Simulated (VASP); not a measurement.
# Be2C (Fm-3m) in VASP: single point with PBE

Aim: the single point of Be2C with PBE.

Everything below comes from runs of VASP 6.6.1. Logs are shortened: lines on timing, memory, paths and dates and some standing lists are left out, and cuts for length are marked.

## 1. The cell of the first run

It takes space group Fm-3m (No. 225, cubic). Conventional cell: a = 4.330 Å, b = 4.330 Å, c = 4.330 Å, α = 90.00°, β = 90.00°, γ = 90.00°. Be (site symmetry -43m) has 4 C at 1.87 Å and 6 Be at 2.17 Å within 2.5 Å. Within 2.5 Å of C (site symmetry m-3m) lie 8 Be at 1.87 Å.

## 2. Single point, PBE

INCAR

```
SYSTEM = Be2C
PREC     = Accurate       ! precision mode
ENCUT    = 600            ! plane-wave cutoff, eV
EDIFF    = 1E-6           ! SCF threshold, eV
ISMEAR   = 0              ! smearing method
SIGMA    = 0.05           ! smearing width, eV
LREAL    = .FALSE.        ! projectors in reciprocal space
LASPH    = .TRUE.         ! aspherical terms in the spheres
NELM     = 120            ! most SCF steps
ALGO     = Normal         ! electronic algorithm
ISIF     = 2              ! what is computed and relaxed
LWAVE    = .FALSE.        ! write WAVECAR
LCHARG   = .FALSE.        ! write CHGCAR
GGA      = PE             ! functional
NBANDS   = 11             ! bands
GGA_COMPAT= .FALSE.
```

KPOINTS

```
regular mesh
0
G
  18 18 18
  0 0 0
```

POSCAR

```
Be2C
1.0
    0.0000000000      2.1650005600      2.1650005600
    2.1650005600      0.0000000000      2.1650005600
    2.1650005600      2.1650005600      0.0000000000
Be C
2 1
Direct
    0.2500000000      0.2500000000      0.2500000000
    0.7500000000      0.7500000000      0.7500000000
    0.0000000000      0.0000000000      0.0000000000
```

Potentials or basis: VASP PAW PBE potentials, release 64 (Be, C).

Started as:

```
cat potpaw_PBE.64/Be/POTCAR potpaw_PBE.64/C/POTCAR > POTCAR
mpirun -np 1 vasp_std > vasp.out
```

OUTCAR:

```text
SYSTEM = Be2C
   PREC = Accurate
   ENCUT = 600
   EDIFF = 1E-6
   ISMEAR = 0
   LREAL = .FALSE.
   LASPH = .TRUE.
   NELM = 120
   ISIF = 2
   GGA = PE

 ion  position               nearest neighbor table
   1  0.250  0.250  0.250-   3 1.87   3 1.87   3 1.87   3 1.87   2 2.17   2 2.17   2 2.17   2 2.17
                             2 2.17   2 2.17
   2  0.750  0.750  0.750-   3 1.87   3 1.87   3 1.87   3 1.87   1 2.17   1 2.17   1 2.17   1 2.17
                             1 2.17   1 2.17
   3  0.000  0.000  0.000-   2 1.87   2 1.87   2 1.87   1 1.87   2 1.87   1 1.87   1 1.87   1 1.87

  LATTYP: Found a face centered cubic cell.
 ALAT       =     4.3300011200

  Lattice vectors:

 A1 = (   0.0000000000,   2.1650005600,   2.1650005600)
 A2 = (   2.1650005600,   0.0000000000,   2.1650005600)
 A3 = (   2.1650005600,   2.1650005600,   0.0000000000)

Analysis of symmetry for initial positions (statically):
=====================================================================
 Subroutine PRICEL returns:
 Original cell was already a primitive cell.

 Routine SETGRP: Setting up the symmetry group for a
 face centered cubic supercell.

 Subroutine GETGRP returns: Found 48 space group operations
 (whereof 48 operations were pure point group operations)
 out of a pool of 48 trial point group operations.

The static configuration has the point symmetry O_h .

Analysis of symmetry for dynamics (positions and initial velocities):
=====================================================================
 Subroutine PRICEL returns:
 Original cell was already a primitive cell.

 Routine SETGRP: Setting up the symmetry group for a
 face centered cubic supercell.

 Subroutine GETGRP returns: Found 48 space group operations
 (whereof 48 operations were pure point group operations)
 out of a pool of 48 trial point group operations.

The dynamic configuration has the point symmetry O_h .

 Subroutine INISYM returns: Found 48 space group operations
 (whereof 48 operations are pure point group operations),
 and found     1 'primitive' translations

----------------------------------------------------------------------------------------

                                     Primitive cell

  volume of cell :      20.2957

  direct lattice vectors                    reciprocal lattice vectors
     0.000000000  2.165000560  2.165000560    -0.230946822  0.230946822  0.230946822
     2.165000560  0.000000000  2.165000560     0.230946822 -0.230946822  0.230946822
     2.165000560  2.165000560  0.000000000     0.230946822  0.230946822 -0.230946822

  length of vectors
     3.061773154  3.061773154  3.061773154     0.400011630  0.400011630  0.400011630

  position of ions in fractional coordinates (direct lattice)
     0.250000000  0.250000000  0.250000000
     0.750000000  0.750000000  0.750000000
     0.000000000  0.000000000  0.000000000

  ion indices of the primitive-cell ions
   primitive index   ion index
                 1           1
                 2           2
                 3           3

----------------------------------------------------------------------------------------

 KPOINTS: regular mesh

Automatic generation of k-mesh.
 Grid dimensions read from file:
 generate k-points for:   18   18   18

 Generating k-lattice:

  Cartesian coordinates                     Fractional coordinates (reciprocal lattice)
    -0.012830379  0.012830379  0.012830379     0.055555556  0.000000000  0.000000000
     0.012830379 -0.012830379  0.012830379     0.000000000  0.055555556  0.000000000
     0.012830379  0.012830379 -0.012830379     0.000000000  0.000000000  0.055555556

  Length of vectors
     0.022222868  0.022222868  0.022222868

  Shift w.r.t. Gamma in fractional coordinates (k-lattice)
     0.000000000  0.000000000  0.000000000

 Subroutine IBZKPT returns following result:
 ===========================================

 Found    195 irreducible k-points:

 Following reciprocal coordinates:
            Coordinates               Weight
  0.000000  0.000000  0.000000      1.000000
  0.055556  0.000000  0.000000      8.000000
  0.111111  0.000000  0.000000      8.000000
  0.166667  0.000000  0.000000      8.000000
  0.222222  0.000000  0.000000      8.000000
  0.277778  0.000000  0.000000      8.000000
[... 16 lines left out ...]
 -0.277778  0.055556  0.000000     24.000000
 -0.222222  0.055556  0.000000     24.000000
 [... further k-points ...]
   k-points           NKPTS =    195   k-points in BZ     NKDIM =    195   number of bands    NBANDS=     11
   number of dos      NEDOS =    301   number of ions     NIONS =      3
   total plane-waves  NPLWV =  13824
   dimension x,y,z NGX =    24 NGY =   24 NGZ =   24
   dimension x,y,z NGXF=    48 NGYF=   48 NGZF=   48
   ions per type =               2   1
   NGX,Y,Z   is equivalent  to a cutoff of  13.03, 13.03, 13.03 a.u.
   NGXF,Y,Z  is equivalent  to a cutoff of  26.06, 26.06, 26.06 a.u.
 SYSTEM =  Be2C
   PREC   = accura    normal or accurate (medium, high low for compatibility)
   ISTART =      0    job   : 0-new  1-cont  2-samecut
   ICHARG =      2    charge: 1-file 2-atom 10-const
   ISPIN  =      1    spin polarized calculation?
   LNONCOLLINEAR =      F non collinear calculations
   LSORBIT =      F    spin-orbit coupling
   LASPH  =      T    aspherical Exc in radial PAW
   ENCUT  =  600.0 eV  44.10 Ry    6.64 a.u.   6.12  6.12  6.12*2*pi/ulx,y,z
   NELM   =    120;   NELMIN=  2; NELMDL= -5     # of ELM steps
   EDIFF  = 0.1E-05   stopping-criterion for ELM
   LREAL  =      F    real-space projection
   EDIFFG = 0.1E-04   stopping-criterion for IOM
   NSW    =      0    number of steps for IOM
   IBRION =     -1    ionic relax: 0-MD 1-quasi-New 2-CG
   NFREE  =      0    steps in history (QN), initial steepest desc. (CG)
   ISIF   =      2    stress and relaxation
   ISYM   =      2    0-nonsym 1-usesym 2-fastsym
   POTIM  = 0.5000    time-step for ionic-motion
   TEBEG  =    0.0;   TEEND  =   0.0 temperature during run
   PSTRESS=    0.0 pullay stress
   NELECT =       8.0000    total number of electrons
   NUPDOWN=      -1.0000    fix difference up-down
   EMIN   =  10.00;   EMAX   =-10.00  energy-range for DOS
   EFERMI =   0.00;   METHOD = LEGACY
   ISMEAR =     0;   SIGMA  =   0.05  broadening in eV -4-tet -1-fermi 0-gaus
   EFERMI_NEDOS =   21; number of points for ismear=-14 and -15
   IALGO  =     38    algorithm
   IMIX   =      4    mixing-type and parameters
     AMIX     =   0.40;   BMIX     =  1.00
     AMIX_MAG =   1.60;   BMIX_MAG =  1.00
  volume/ion in A,a.u.               =       6.77        45.65
  Fermi-wavevector in a.u.,A,eV,Ry     =   1.200338  2.268310 19.603421  1.440811
  Thomas-Fermi vector in A             =   2.336176
   LORBIT       =      0    0 simple, 1 ext, 2 COOP (PROOUT), +10 PAW based schemes
   GGA     = PE    functional components
   LHFCALC =     F    Hartree Fock is set to
   AEXX    =    0.0000 exact exchange contribution
   IVDW    =     0    specifies the selected vdW correction
   LEPSILON=     F    determine dielectric tensor
   LRPA    =     F    only Hartree local field effects (RPA)
 non-spin polarized calculation
 Gauss-broadening in eV      SIGMA  =   0.05
  energy-cutoff  :      600.00
  volume of cell :       20.30
 maximum number of plane-waves:       700
   NGX = 13   NGY = 13   NGZ = 13

 number of electron       8.0000000 magnetization

 Free energy of the ion-electron system (eV)
  ---------------------------------------------------
  ext. energy  EPLUGINS =         0.00000000
  ---------------------------------------------------
  free energy    TOTEN  =       -17.45704083 eV

  energy without entropy =      -17.45704083  energy(sigma->0) =      -17.45704083

 E-fermi :   7.9674     XC(G=0): -11.4363

 val. band max:        7.7233706001   @ k =   0.0000   0.0000   0.0000
 cond. band min:       8.8808257970   @ k =   0.5000   0.5000   0.0000
 fundamental gap:      1.1574551969
 Fermi energy:         7.9674415860

 k-point     1 :       0.0000    0.0000    0.0000
  band No.  band energies     occupation
      1      -7.3122      2.00000
      2       7.7234      2.00000
      3       7.7234      2.00000
      4       7.7234      2.00000
      5      11.8506      0.00000
      6      11.8506      0.00000
      7      11.8506      0.00000
      8      14.4677      0.00000
      9      20.8882      0.00000
     10      20.8882      0.00000
     11      20.8882      0.00000

 k-point     2 :       0.0556    0.0000    0.0000
  band No.  band energies     occupation
      1      -7.2630      2.00000
      2       7.2442      2.00000
      3       7.6198      2.00000
      4       7.6198      2.00000
      5      12.0015      0.00000
      6      12.0015      0.00000
      7      12.1806      0.00000
      8      14.5840      0.00000
      9      20.4566      0.00000
     10      20.4566      0.00000
     11      21.0069      0.00000

 k-point     3 :       0.1111    0.0000    0.0000
  band No.  band energies     occupation
      1      -7.1155      2.00000
      2       6.1581      2.00000
      3       7.3590      2.00000
      4       7.3590      2.00000
      5      12.3807      0.00000
      6      12.3807      0.00000
      7      12.7985      0.00000
      8      14.9401      0.00000
      9      19.6876      0.00000
     10      19.6876      0.00000
     11      21.3598      0.00000
[... 267 lines left out ...]
 k-point    23 :      -0.2778    0.0556    0.0000
  band No.  band energies     occupation
      1      -5.9160      2.00000
      2       1.8848      2.00000
      3       5.7827      2.00000
      4       6.5742      2.00000
      5      13.1152      0.00000
      6      13.4594      0.00000
      7      14.3042      0.00000
      8      16.6147      0.00000
      9      18.4971      0.00000
     10      20.6438      0.00000
     11      23.6131      0.00000

 k-point    24 :      -0.2222    0.0556    0.0000
  band No.  band energies     occupation
      1      -6.3614      2.00000
      2       3.1222      2.00000
      3       6.0024      2.00000
      4       6.8957      2.00000
      5      13.0421      0.00000
      6      13.5179      0.00000
      7      14.0285      0.00000
      8      16.0653      0.00000
      9      18.0119      0.00000
     10      20.2015      0.00000
     11      22.9599      0.00000

 [... further k-points ...]

------------------------ aborting loop because EDIFF is reached ----------------------------------------

  FORCE on cell =-STRESS in cart. coord.  units (eV):
  Direction    XX          YY          ZZ          XY          YZ          ZX
  --------------------------------------------------------------------------------------
  -------------------------------------------------------------------------------------
  Total        0.0047941      0.0047941      0.0047941     -0.0000000      0.0000000     -0.0000000
  in kB        0.3784561      0.3784561      0.3784561     -0.0000000      0.0000000     -0.0000000
  external PRESSURE =       0.3784561 kB  Pullay stress =       0.0000000 kB

 VOLUME and BASIS-vectors are now :
 -----------------------------------------------------------------------------
  energy-cutoff  :      600.00
  volume of cell :       20.30
      direct lattice vectors                 reciprocal lattice vectors
     0.000000000  2.165000560  2.165000560    -0.230946822  0.230946822  0.230946822
     2.165000560  0.000000000  2.165000560     0.230946822 -0.230946822  0.230946822
     2.165000560  2.165000560  0.000000000     0.230946822  0.230946822 -0.230946822

 POSITION                                       TOTAL-FORCE (eV/Angst)
 -----------------------------------------------------------------------------------
      1.08250      1.08250      1.08250        -0.000000     -0.000000     -0.000000
      3.24750      3.24750      3.24750         0.000000      0.000000      0.000000
      0.00000      0.00000      0.00000        -0.000000     -0.000000     -0.000000
 -----------------------------------------------------------------------------------
    total drift:                               -0.000000     -0.000000      0.000000

  FREE ENERGIE OF THE ION-ELECTRON SYSTEM (eV)
  ---------------------------------------------------
  free  energy   TOTEN  =       -17.4570408254 eV

  energy  without entropy=      -17.4570408254  energy(sigma->0) =      -17.45704083
```

Wall time 30 s (1 thread of AMD EPYC 7R43 (Zen 3), shared host); peak memory 0.14 GiB.

Results:

| Property | Result |
| --- | --- |
| Free energy | -17.4570 eV |
| Pressure | 0.0 GPa |
| Band gap on the k mesh | 1.16 eV (least direct gap 4.13 eV) |
